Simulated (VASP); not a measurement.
# AlN in VASP: notebook

Runs on AlN. Level: PBE. Tasks: single point.

Everything below comes from runs of VASP 6.6.1. Logs are shortened: lines on timing, memory, paths and dates and some standing lists are left out, and cuts for length are marked.

### 1 The cell of the first run

The cell holds a slab with vacuum, 2 atoms: a = 2.931 Å, b = 2.931 Å, c = 28.000 Å, α = 90.00°, β = 90.00°, γ = 120.00°.

### 2 Single point, PBE

INCAR

```
PREC = Accurate ; ENCUT = 520
EDIFF = 1E-6 ; ISMEAR = 0
SIGMA = 0.02 ; LREAL = F
LASPH = T ; NELM = 120
ALGO = Normal ; ISIF = 2
LWAVE = F ; LCHARG = F
LDIPOL = T ; IDIPOL = 3
DIPOL = 0.5 0.5 0.500 ; GGA = PE
NBANDS = 11 ; GGA_COMPAT = F
NELMDL = -8
```

KPOINTS

```
Automatic mesh
0
Gamma
  9 9 1
```

POSCAR

```
AlN
1.0
    2.9310000000      0.0000000000      0.0000000000
   -1.4655000000      2.5383204585      0.0000000000
    0.0000000000      0.0000000000     28.0000000000
Al N
1 1
Direct
    0.3333333333      0.6666666667      0.5101964286
    0.6666666667      0.3333333333      0.4898035714
```

Potentials or basis: VASP PAW PBE potentials, release 64 (Al, N).

Run with:

```bash
$ cat potpaw_PBE.64/Al/POTCAR potpaw_PBE.64/N/POTCAR > POTCAR
$ mpirun -np 1 vasp_std > vasp.out
```

OUTCAR:

```text
PREC = Accurate
   ENCUT = 520
   EDIFF = 1E-6
   ISMEAR = 0
   LREAL = F
   LASPH = T
   NELM = 120
   ISIF = 2
   GGA = PE
   NELMDL = -8

 ion  position               nearest neighbor table
   1  0.333  0.667  0.510-   2 1.79   2 1.79   2 1.79
   2  0.667  0.333  0.490-   1 1.79   1 1.79   1 1.79

  LATTYP: Found a hexagonal cell.
 ALAT       =     2.9310000000
 C/A-ratio  =     9.5530535653

  Lattice vectors:

 A1 = (   2.9310000000,   0.0000000000,   0.0000000000)
 A2 = (  -1.4655000000,   2.5383204585,   0.0000000000)
 A3 = (   0.0000000000,   0.0000000000,  28.0000000000)

Analysis of symmetry for initial positions (statically):
=====================================================================
 Subroutine PRICEL returns:
 Original cell was already a primitive cell.

 Routine SETGRP: Setting up the symmetry group for a
 hexagonal supercell.

 Subroutine GETGRP returns: Found  6 space group operations
 (whereof  6 operations were pure point group operations)
 out of a pool of 24 trial point group operations.

The static configuration has the point symmetry C_3v.

Analysis of symmetry for dynamics (positions and initial velocities):
=====================================================================
 Subroutine PRICEL returns:
 Original cell was already a primitive cell.

 Routine SETGRP: Setting up the symmetry group for a
 hexagonal supercell.

 Subroutine GETGRP returns: Found  6 space group operations
 (whereof  6 operations were pure point group operations)
 out of a pool of 24 trial point group operations.

The dynamic configuration has the point symmetry C_3v.

 Subroutine INISYM returns: Found  6 space group operations
 (whereof  6 operations are pure point group operations),
 and found     1 'primitive' translations

----------------------------------------------------------------------------------------

                                     Primitive cell

  volume of cell :     208.3149

  direct lattice vectors                    reciprocal lattice vectors
     2.931000000  0.000000000  0.000000000     0.341180484  0.196980645  0.000000000
    -1.465500000  2.538320458  0.000000000     0.000000000  0.393961289  0.000000000
     0.000000000  0.000000000 28.000000000     0.000000000  0.000000000  0.035714286

  length of vectors
     2.931000000  2.931000000 28.000000000     0.393961289  0.393961289  0.035714286

  position of ions in fractional coordinates (direct lattice)
     0.333333333  0.666666667  0.510196429
     0.666666667  0.333333333  0.489803571

[... 78 lines left out ...]
   ISMEAR =     0;   SIGMA  =   0.02  broadening in eV -4-tet -1-fermi 0-gaus
   EFERMI_NEDOS =   21; number of points for ismear=-14 and -15
   IALGO  =     38    algorithm
   IMIX   =      4    mixing-type and parameters
     AMIX     =   0.40;   BMIX     =  1.00
     AMIX_MAG =   1.60;   BMIX_MAG =  1.00
  volume/ion in A,a.u.               =     104.16       702.89
  Fermi-wavevector in a.u.,A,eV,Ry     =   0.552329  1.043751  4.150697  0.305068
  Thomas-Fermi vector in A             =   1.584721
   LORBIT       =      0    0 simple, 1 ext, 2 COOP (PROOUT), +10 PAW based schemes
   GGA     = PE    functional components
   LHFCALC =     F    Hartree Fock is set to
   AEXX    =    0.0000 exact exchange contribution
   IVDW    =     0    specifies the selected vdW correction
   LEPSILON=     F    determine dielectric tensor
   LRPA    =     F    only Hartree local field effects (RPA)
 non-spin polarized calculation
 Gauss-broadening in eV      SIGMA  =   0.02
  energy-cutoff  :      520.00
  volume of cell :      208.31
 maximum number of plane-waves:      5721
 NGX is ok and might be reduce to    24
   NGX = 11   NGY = 11   NGZ =105

 number of electron       8.0000001 magnetization

 dipolmoment           0.000000      0.000000     -0.153770 electrons x Angstroem

 Free energy of the ion-electron system (eV)
  ---------------------------------------------------
  ext. energy  EPLUGINS =         0.00000000
  ---------------------------------------------------
  free energy    TOTEN  =       -12.69896445 eV

  energy without entropy =      -12.69896445  energy(sigma->0) =      -12.69896445

 E-fermi :  -4.1469     XC(G=0):  -1.6362

 val. band max:       -4.2474316680   @ k =   0.0000   0.0000   0.0000
 cond. band min:      -3.1281629634   @ k =   0.0000   0.0000   0.0000
 fundamental gap:      1.1192687046
 Fermi energy:        -4.1468572595

 k-point     1 :       0.0000    0.0000    0.0000
  band No.  band energies     occupation
      1     -18.5257      2.00000
      2      -7.8632      2.00000
      3      -4.2474      2.00000
      4      -4.2474      2.00000
      5      -3.1282      0.00000
      6      -0.7108      0.00000
      7      -0.1901      0.00000
      8       0.7930      0.00000
      9       2.0393      0.00000
     10       2.8140      0.00000
     11       3.1935      0.00000
[... 141 lines left out ...]
 k-point    12 :       0.3333    0.3333    0.0000
  band No.  band energies     occupation
      1     -16.4963      2.00000
      2      -7.9428      2.00000
      3      -7.8193      2.00000
      4      -4.6565      2.00000
      5       0.1022      0.00000
      6       1.2143      0.00000
      7       3.8306      0.00000
      8       6.6253      0.00000
      9       6.6894      0.00000
     10       7.0575      0.00000
     11       7.3394      0.00000

------------------------ aborting loop because EDIFF is reached ----------------------------------------

 vacuum level on the upper side and lower side of the slab       (xc-potential included)        -1.845         1.826

  FORCE on cell =-STRESS in cart. coord.  units (eV):
  Direction    XX          YY          ZZ          XY          YZ          ZX
  --------------------------------------------------------------------------------------
  -------------------------------------------------------------------------------------
  Total        4.7973487      4.7973487     -1.5176264      0.0000000      0.0000000      0.0000000
  in kB       36.8970435     36.8970435    -11.6722655      0.0000000      0.0000000      0.0000000
  external PRESSURE =      20.7072738 kB  Pullay stress =       0.0000000 kB

 VOLUME and BASIS-vectors are now :
 -----------------------------------------------------------------------------
  energy-cutoff  :      520.00
  volume of cell :      208.31
      direct lattice vectors                 reciprocal lattice vectors
     2.931000000  0.000000000  0.000000000     0.341180484  0.196980645  0.000000000
    -1.465500000  2.538320458  0.000000000     0.000000000  0.393961289  0.000000000
     0.000000000  0.000000000 28.000000000     0.000000000  0.000000000  0.035714286

 POSITION                                       TOTAL-FORCE (eV/Angst)
 -----------------------------------------------------------------------------------
     -0.00000      1.69221     14.28550        -0.000000      0.000000     -2.654614
      1.46550      0.84611     13.71450         0.000000     -0.000000      2.654614
 -----------------------------------------------------------------------------------
    total drift:                               -0.000000      0.000000      0.000003

  FREE ENERGIE OF THE ION-ELECTRON SYSTEM (eV)
  ---------------------------------------------------
  free  energy   TOTEN  =       -12.6989644453 eV

  energy  without entropy=      -12.6989644453  energy(sigma->0) =      -12.69896445

 vacuum level on the upper side and lower side of the slab        -0.763         3.009
```

stdout:

```text
POSCAR found type information on POSCAR AlN
 POSCAR found :  2 types and       2 ions
 scaLAPACK will be used
 LDA part: xc-table for (Slater+PW92), standard interpolation
 POSCAR, INCAR and KPOINTS ok, starting setup
 FFT: planning ... GRIDC
 FFT: planning ... GRID_SOFT
 FFT: planning ... GRID
 WAVECAR not read
 entering main loop
```

Wall time 41 s (1 thread of Intel Xeon 8481C, shared host); peak memory 0.33 GiB.

Results:

```
Free energy            : -12.6990 eV
Largest force          : 2.655 eV/Å
Band gap on the k mesh : 1.12 eV
```

Forces in eV/Å, atoms in the order of the input:
```
Al   0.000  0.000 -2.655
N    0.000  0.000  2.655
```

Levels at points of the mesh, in eV from the valence-band top:
| k point | band 2 | band 3 | band 4 | band 5 | band 6 | band 7 |
| --- | --- | --- | --- | --- | --- | --- |
| (0.00, 0.00, 0.00) | -3.62 | 0.00 | 0.00 | 1.12 | 3.54 | 4.06 |

### 3 Single point, PBE

This run uses another cell than the first one.

INCAR

```
ALGO     = Normal         # electronic algorithm
DIPOL    = 0.5 0.5 0.500
EDIFF    = 1E-6           # SCF threshold, eV
ENCUT    = 520            # plane-wave cutoff, eV
GGA      = PE             # functional
GGA_COMPAT= False        
IDIPOL   = 3            
ISIF     = 2              # what is computed and relaxed
ISMEAR   = 0              # smearing method
LASPH    = True           # aspherical terms in the spheres
LCHARG   = True           # write CHGCAR
LDIPOL   = True         
LELF     = True           # ELF
LREAL    = False          # projectors in reciprocal space
LVACPOTAV= True         
LVHAR    = True         
LWAVE    = False          # write WAVECAR
NBANDS   = 11             # bands
NELM     = 120            # most SCF steps
NELMDL   = -8           
PREC     = Accurate       # precision mode
SIGMA    = 0.02           # smearing width, eV
```

KPOINTS

```
k-points
0
Gamma
  9 9 1
```

POSCAR

```
AlN
1.0
    3.2330000000      0.0000000000      0.0000000000
   -1.6165000000      2.7998601304      0.0000000000
    0.0000000000      0.0000000000     28.0000000000
Al N
1 1
Direct
    0.3333333333      0.6666666667      0.5153035714
    0.6666666667      0.3333333333      0.4846964286
```

Potentials or basis: VASP PAW PBE potentials, release 64 (Al, N).

Run with:

```bash
$ cat potpaw_PBE.64/Al/POTCAR potpaw_PBE.64/N/POTCAR > POTCAR
$ mpirun -np 1 vasp_std > vasp.out
```

It took 53 s on 1 thread of Intel Xeon 8481C, shared host; peak memory 0.34 GiB.

It converged, with:

```
Free energy            : -11.4829 eV
Largest force          : 5.287 eV/Å
Band gap on the k mesh : 0.50 eV
```

Forces on the atoms (eV/Å):
```
Al   0.000  0.000 -5.287
N    0.000  0.000  5.287
```

Levels at points of the mesh, in eV from the valence-band top:
| k point | band 2 | band 3 | band 4 | band 5 | band 6 | band 7 |
| --- | --- | --- | --- | --- | --- | --- |
| (0.00, 0.00, 0.00) | -3.89 | 0.00 | 0.00 | 0.50 | 3.08 | 3.64 |

Caveat: semilocal functionals underestimate gaps, and a narrow one can read as zero.

(Continued in part 2 of 2.)
